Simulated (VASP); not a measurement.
# CdCl5 (C2/c) in VASP: single point with r2SCAN

Aim: the single point of CdCl5 with r2SCAN.

Everything below comes from runs of VASP 6.6.1. Logs are shortened: lines on timing, memory, paths and dates and some standing lists are left out, and cuts for length are marked.

## (1) The cell of the first run

The structure is monoclinic, space group C2/c (No. 15). The conventional cell has a = 7.922 Å, b = 11.282 Å, c = 8.310 Å, α = 90.00°, β = 105.40°, γ = 90.00°. Cl (site symmetry 2) has 1 Cd at 2.45 Å and 2 Cl at 3.17 Å within 3.2 Å. Within 3.2 Å of Cl (site symmetry 1) lie 1 Cd at 2.43 Å. Cl (site symmetry 1) has 2 Cd at 2.69 to 2.74 Å and 8 Cl at 3.10 to 3.78 Å within 3.8 Å. Cd (site symmetry 2) has 7 Cl at 2.43 to 2.74 Å within 3.2 Å.

## (2) Single point, r2SCAN

File POSCAR:

```
CdCl5
1.0
    3.9609560000      5.6407590000      0.0000000000
    3.9609560000     -5.6407590000      0.0000000000
    2.2066550000      0.0000000000     -8.0112090000
Cl Cd
10 2
Direct
    0.2885000000      0.7115000000      0.7500000000
    0.7115000000      0.2885000000      0.2500000000
    0.3818000000      0.2544000000      0.6635000000
    0.7456000000      0.6182000000      0.8365000000
    0.6182000000      0.7456000000      0.3365000000
    0.2544000000      0.3818000000      0.1635000000
    0.1234000000      0.8654000000      0.4376000000
    0.1346000000      0.8766000000      0.0624000000
    0.8766000000      0.1346000000      0.5624000000
    0.8654000000      0.1234000000      0.9376000000
    0.0717000000      0.9283000000      0.7500000000
    0.9283000000      0.0717000000      0.2500000000
```

File INCAR.step1:

```
SYSTEM = CdCl5
PREC     = Accurate       ! precision mode
ENCUT    = 520            ! plane-wave cutoff, eV
ISMEAR   = 1              ! smearing method
SIGMA    = 0.0134         ! smearing width, eV
LREAL    = .False.        ! projectors in reciprocal space
LASPH    = .True.         ! aspherical terms in the spheres
NELM     = 100            ! most SCF steps
NBANDS   = 59             ! bands
GGA      = PE             ! functional
ALGO     = Normal         ! electronic algorithm
EDIFF    = 1E-4           ! SCF threshold, eV
LWAVE    = .True.         ! write WAVECAR
LCHARG   = .False.        ! write CHGCAR
```

File INCAR.step2:

```
SYSTEM = CdCl5
PREC     = Accurate       ! precision mode
ENCUT    = 520            ! plane-wave cutoff, eV
EDIFF    = 1E-7           ! SCF threshold, eV
ISMEAR   = 1              ! smearing method
SIGMA    = 0.0134         ! smearing width, eV
LREAL    = .False.        ! projectors in reciprocal space
LASPH    = .True.         ! aspherical terms in the spheres
NELM     = 100            ! most SCF steps
ALGO     = Normal         ! electronic algorithm
ISIF     = 2              ! what is computed and relaxed
LWAVE    = .False.        ! write WAVECAR
LCHARG   = .False.        ! write CHGCAR
METAGGA  = R2SCAN         ! meta-GGA
LMIXTAU  = .True.       
NBANDS   = 59             ! bands
ISTART   = 1
```

File KPOINTS:

```
Automatic mesh
0
Gamma
  4 4 3
  0 0 0
```

Potentials or basis: VASP PAW PBE potentials, release 64 (Cl, Cd).

Launch:

```console
> cat potpaw_PBE.64/Cl/POTCAR potpaw_PBE.64/Cd/POTCAR > POTCAR
> cp INCAR.step1 INCAR
> mpirun -np 1 vasp_std > vasp.out
> cp INCAR.step2 INCAR
> mpirun -np 1 vasp_std > vasp.out
```

OUTCAR:

```text
SYSTEM = CdCl5
   PREC = Accurate
   ENCUT = 520
   EDIFF = 1E-7
   ISMEAR = 1
   LREAL = .False.
   LASPH = .True.
   NELM = 100
   ISIF = 2
   METAGGA = R2SCAN
   ISTART = 1

 ion  position               nearest neighbor table
   1  0.288  0.712  0.750-  11 2.45
   2  0.712  0.288  0.250-  12 2.45
   3  0.382  0.254  0.663-  11 2.43
   4  0.746  0.618  0.837-  11 2.43
   5  0.618  0.746  0.337-  12 2.43
   6  0.254  0.382  0.163-  12 2.43
   7  0.123  0.865  0.438-  11 2.69  12 2.74
   8  0.135  0.877  0.062-  11 2.69  12 2.74
   9  0.877  0.135  0.562-  12 2.69  11 2.74
  10  0.865  0.123  0.938-  12 2.69  11 2.74
  11  0.072  0.928  0.750-   3 2.43   4 2.43   1 2.45   7 2.69   8 2.69   9 2.74  10 2.74
  12  0.928  0.072  0.250-   5 2.43   6 2.43   2 2.45   9 2.69  10 2.69   7 2.74   8 2.74

  LATTYP: Found a base centered monoclinic cell.
 ALAT       =     7.9219120000
 B/A-ratio  =     1.4240902954
 C/A-ratio  =     1.0489337061
 COS(beta)  =    -0.2655561622

  Lattice vectors:

 A1 = (  -3.9609560000,  -5.6407590000,   0.0000000000)
 A2 = (  -3.9609560000,   5.6407590000,   0.0000000000)
 A3 = (   2.2066550000,   0.0000000000,  -8.0112090000)

Analysis of symmetry for initial positions (statically):
=====================================================================
 Subroutine PRICEL returns:
 Original cell was already a primitive cell.

 Routine SETGRP: Setting up the symmetry group for a
 base centered monoclinic supercell.

 Subroutine GETGRP returns: Found  4 space group operations
 (whereof  2 operations were pure point group operations)
 out of a pool of  4 trial point group operations.

The static configuration has the point symmetry S_2 .
 The point group associated with its full space group is C_2h.

Analysis of symmetry for dynamics (positions and initial velocities):
=====================================================================
 Subroutine PRICEL returns:
 Original cell was already a primitive cell.

 Routine SETGRP: Setting up the symmetry group for a
 base centered monoclinic supercell.

 Subroutine GETGRP returns: Found  4 space group operations
 (whereof  2 operations were pure point group operations)
 out of a pool of  4 trial point group operations.

The dynamic configuration has the point symmetry S_2 .
 The point group associated with its full space group is C_2h.

 Subroutine INISYM returns: Found  4 space group operations
 (whereof  2 operations are pure point group operations),
 and found     1 'primitive' translations

----------------------------------------------------------------------------------------

                                     Primitive cell

  volume of cell :     357.9857

  direct lattice vectors                    reciprocal lattice vectors
     3.960956000  5.640759000  0.000000000     0.126232152  0.088640554  0.034770134
     3.960956000 -5.640759000  0.000000000     0.126232152 -0.088640554  0.034770134
     2.206655000  0.000000000 -8.011209000     0.000000000  0.000000000 -0.124825104

  length of vectors
     6.892556458  6.892556458  8.309560514     0.158115990  0.158115990  0.124825104

  position of ions in fractional coordinates (direct lattice)
     0.288500000  0.711500000  0.750000000
     0.711500000  0.288500000  0.250000000
     0.381800000  0.254400000  0.663500000
     0.745600000  0.618200000  0.836500000
     0.618200000  0.745600000  0.336500000
     0.254400000  0.381800000  0.163500000
     0.123400000  0.865400000  0.437600000
     0.134600000  0.876600000  0.062400000
     0.876600000  0.134600000  0.562400000
     0.865400000  0.123400000  0.937600000
     0.071700000  0.928300000  0.750000000
     0.928300000  0.071700000  0.250000000

  ion indices of the primitive-cell ions
   primitive index   ion index
                 1           1
                 2           2
                 3           3
                 4           4
                 5           5
                 6           6
                 7           7
                 8           8
                 9           9
                10          10
                11          11
                12          12

----------------------------------------------------------------------------------------

 KPOINTS: Automatic mesh

Automatic generation of k-mesh.
 Grid dimensions read from file:
 generate k-points for:    4    4    3

 Generating k-lattice:

  Cartesian coordinates                     Fractional coordinates (reciprocal lattice)
     0.031558038  0.022160138  0.008692533     0.250000000  0.000000000  0.000000000
     0.031558038 -0.022160138  0.008692533     0.000000000  0.250000000  0.000000000
     0.000000000  0.000000000 -0.041608368     0.000000000  0.000000000  0.333333333

  Length of vectors
     0.039528997  0.039528997  0.041608368

  Shift w.r.t. Gamma in fractional coordinates (k-lattice)
     0.000000000  0.000000000  0.000000000

 Subroutine IBZKPT returns following result:
 ===========================================

 Found     17 irreducible k-points:

 Following reciprocal coordinates:
            Coordinates               Weight
  0.000000  0.000000  0.000000      1.000000
  0.250000  0.000000  0.000000      4.000000
  0.500000  0.000000  0.000000      2.000000
  0.250000  0.250000  0.000000      2.000000
  0.500000  0.250000  0.000000      4.000000
 -0.250000  0.250000  0.000000      2.000000
[... 9 lines left out ...]
 -0.250000  0.500000  0.333333      4.000000
 -0.250000 -0.250000  0.333333      2.000000
   k-points           NKPTS =     17   k-points in BZ     NKDIM =     17   number of bands    NBANDS=     59
   number of dos      NEDOS =    301   number of ions     NIONS =     12
   total plane-waves  NPLWV = 186624
   dimension x,y,z NGX =    54 NGY =   54 NGZ =   64
   dimension x,y,z NGXF=   108 NGYF=  108 NGZF=  128
   ions per type =              10   2
   NGX,Y,Z   is equivalent  to a cutoff of  13.02, 13.02, 12.80 a.u.
   NGXF,Y,Z  is equivalent  to a cutoff of  26.05, 26.05, 25.61 a.u.
 SYSTEM =  CdCl5
   PREC   = accura    normal or accurate (medium, high low for compatibility)
   ISTART =      1    job   : 0-new  1-cont  2-samecut
   ICHARG =      0    charge: 1-file 2-atom 10-const
   ISPIN  =      1    spin polarized calculation?
   LNONCOLLINEAR =      F non collinear calculations
   LSORBIT =      F    spin-orbit coupling
   LASPH  =      T    aspherical Exc in radial PAW
   ENCUT  =  520.0 eV  38.22 Ry    6.18 a.u.  12.82 12.82 15.45*2*pi/ulx,y,z
   NELM   =    100;   NELMIN=  2; NELMDL=  0     # of ELM steps
   EDIFF  = 0.1E-06   stopping-criterion for ELM
   LREAL  =      F    real-space projection
   EDIFFG = 0.1E-05   stopping-criterion for IOM
   NSW    =      0    number of steps for IOM
   IBRION =     -1    ionic relax: 0-MD 1-quasi-New 2-CG
   NFREE  =      0    steps in history (QN), initial steepest desc. (CG)
   ISIF   =      2    stress and relaxation
   ISYM   =      2    0-nonsym 1-usesym 2-fastsym
   POTIM  = 0.5000    time-step for ionic-motion
   TEBEG  =    0.0;   TEEND  =   0.0 temperature during run
   PSTRESS=    0.0 pullay stress
   NELECT =      94.0000    total number of electrons
   NUPDOWN=      -1.0000    fix difference up-down
   EMIN   =  10.00;   EMAX   =-10.00  energy-range for DOS
   EFERMI =   0.00;   METHOD = LEGACY
   ISMEAR =     1;   SIGMA  =   0.01  broadening in eV -4-tet -1-fermi 0-gaus
   EFERMI_NEDOS =   21; number of points for ismear=-14 and -15
   IALGO  =     38    algorithm
   IMIX   =      4    mixing-type and parameters
     AMIX     =   0.40;   BMIX     =  1.00
     AMIX_MAG =   1.60;   BMIX_MAG =  1.00
  volume/ion in A,a.u.               =      29.83       201.32
  Fermi-wavevector in a.u.,A,eV,Ry     =   1.048324  1.981045 14.952578  1.098983
  Thomas-Fermi vector in A             =   2.183241
   LORBIT       =      0    0 simple, 1 ext, 2 COOP (PROOUT), +10 PAW based schemes
   METAGGA = R2SCAN    functional components
   LHFCALC =     F    Hartree Fock is set to
   AEXX    =    0.0000 exact exchange contribution
   IVDW    =     0    specifies the selected vdW correction
   LEPSILON=     F    determine dielectric tensor
   LRPA    =     F    only Hartree local field effects (RPA)
 non-spin polarized calculation
 Methfessel and Paxton  Order N= 1 SIGMA  =   0.01
  energy-cutoff  :      520.00
  volume of cell :      357.99
 maximum number of plane-waves:      9669
 NGX is ok and might be reduce to    54

 number of electron      94.0000007 magnetization

 Free energy of the ion-electron system (eV)
  ---------------------------------------------------
  ext. energy  EPLUGINS =         0.00000000
  ---------------------------------------------------
  free energy    TOTEN  =      -101.38941540 eV

  energy without entropy =     -101.38889435  energy(sigma->0) =     -101.38924172

 E-fermi :  -2.0222     XC(G=0):  -8.2337

 val. band max:       -2.0382430015   @ k =   0.0000   0.0000   0.0000
 cond. band min:      -2.0221158416   @ k =   0.0000   0.0000   0.3333
 fundamental gap:      0.0161271599
 Fermi energy:        -2.0222419186

 k-point     1 :       0.0000    0.0000    0.0000
  band No.  band energies     occupation
      1     -16.6122      2.00000
      2     -16.1187      2.00000
      3     -16.0212      2.00000
      4     -15.8752      2.00000
      5     -15.8606      2.00000
      6     -15.6427      2.00000
[... 51 lines left out ...]
     58       8.0802      0.00000
     59       8.0999      0.00000

 k-point     2 :       0.2500    0.0000    0.0000
  band No.  band energies     occupation
      1     -16.5848      2.00000
      2     -16.1402      2.00000
      3     -16.0190      2.00000
      4     -15.8677      2.00000
      5     -15.8453      2.00000
      6     -15.6484      2.00000
[... 51 lines left out ...]
     58       8.0593      0.00000
     59       8.1826      0.00000

 k-point     3 :       0.5000    0.0000    0.0000
  band No.  band energies     occupation
      1     -16.5539      2.00000
      2     -16.1649      2.00000
      3     -16.0174      2.00000
      4     -15.8556      2.00000
      5     -15.8346      2.00000
      6     -15.6556      2.00000
[... 804 lines left out ...]
      5     -15.7124      2.00000
      6     -15.6646      2.00000
[... 51 lines left out ...]
     58       8.0054      0.00000
     59       8.2998      0.00000

 k-point    17 :      -0.2500   -0.2500    0.3333
  band No.  band energies     occupation
      1     -16.4497      2.00000
      2     -16.2530      2.00000
      3     -16.0964      2.00000
      4     -15.9429      2.00000
      5     -15.6920      2.00000
      6     -15.6584      2.00000
[... 51 lines left out ...]
     58       7.7052      0.00000
     59       8.2667      0.00000

------------------------ aborting loop because EDIFF is reached ----------------------------------------

  FORCE on cell =-STRESS in cart. coord.  units (eV):
  Direction    XX          YY          ZZ          XY          YZ          ZX
  --------------------------------------------------------------------------------------
  -------------------------------------------------------------------------------------
  Total        0.7549677      0.2140369     -1.6727221      0.0000000      0.0000000      0.9919589
  in kB        3.3788845      0.9579295     -7.4863264      0.0000000      0.0000000      4.4395468
  external PRESSURE =      -1.0498375 kB  Pullay stress =       0.0000000 kB

 VOLUME and BASIS-vectors are now :
 -----------------------------------------------------------------------------
  energy-cutoff  :      520.00
  volume of cell :      357.99
      direct lattice vectors                 reciprocal lattice vectors
     3.960956000  5.640759000  0.000000000     0.126232152  0.088640554  0.034770134
     3.960956000 -5.640759000  0.000000000     0.126232152 -0.088640554  0.034770134
     2.206655000  0.000000000 -8.011209000     0.000000000  0.000000000 -0.124825104

 POSITION                                       TOTAL-FORCE (eV/Angst)
 -----------------------------------------------------------------------------------
      5.61595     -2.38604     -6.00841         0.000000      0.645953      0.000000
      4.51262      2.38604     -2.00280         0.000000     -0.645953     -0.000000
      3.98408      0.71863     -5.31544         0.521147     -0.091303      0.116395
      7.24782      0.71863     -6.70138        -0.521147     -0.091303     -0.116395
      6.14449     -0.71863     -2.69577        -0.521147      0.091303     -0.116395
      2.88075     -0.71863     -1.30983         0.521147      0.091303      0.116395
      4.88223     -4.18544     -3.50571        -0.100107      0.298710      0.352778
      4.14301     -4.18544     -0.49990         0.100107      0.298710     -0.352778
      5.24634      4.18544     -4.50550         0.100107     -0.298710     -0.352778
      5.98555      4.18544     -7.51131        -0.100107     -0.298710      0.352778
      5.61595     -4.83187     -6.00841        -0.000000     -0.724891      0.000000
      4.51262      4.83187     -2.00280        -0.000000      0.724891     -0.000000
 -----------------------------------------------------------------------------------
    total drift:                                0.000000     -0.000000     -0.000000

  FREE ENERGIE OF THE ION-ELECTRON SYSTEM (eV)
  ---------------------------------------------------
  free  energy   TOTEN  =      -101.3894154037 eV

  energy  without entropy=     -101.3888943500  energy(sigma->0) =     -101.38924172
```

Wall time 66 min (1 thread of Intel Xeon 8259CL, shared host); peak memory 0.65 GiB.

What came out:

| Item | Value |
| --- | --- |
| Free energy | -101.3894 eV |
| Pressure | -0.1 GPa |
| Largest force | 0.725 eV/Å |
| Band gap on the k mesh | zero (bands 47 and 48 overlap by 0.10 eV) |

Forces on the atoms (eV/Å):
```
Cl   0.000  0.646  0.000
Cl   0.000 -0.646  0.000
Cl   0.521 -0.091  0.116
Cl  -0.521 -0.091 -0.116
Cl  -0.521  0.091 -0.116
Cl   0.521  0.091  0.116
Cl  -0.100  0.299  0.353
Cl   0.100  0.299 -0.353
Cl   0.100 -0.299 -0.353
Cl  -0.100 -0.299  0.353
Cd   0.000 -0.725  0.000
Cd   0.000  0.725  0.000
```

Stress tensor (GPa, compression positive):
```
 0.34  0.00  0.44
 0.00  0.10  0.00
 0.44  0.00 -0.75
```

Levels at points of the mesh, in eV from the Fermi level:
```tsv
k point	band 44	band 45	band 46	band 47	band 48	band 49	band 50	band 51
(0.00, 0.00, 0.00)	-0.06	-0.03	-0.03	-0.02	0.06	0.07	0.09	5.66
(0.50, 0.00, 0.00)	-0.22	-0.18	-0.15	0.05	0.06	0.10	0.21	6.16
(0.50, 0.50, 0.00)	-0.43	-0.31	-0.25	-0.08	-0.02	0.01	0.05	6.16
```

Caveat: the PAW data sets were made with another functional, which shifts forces and pressure a little.
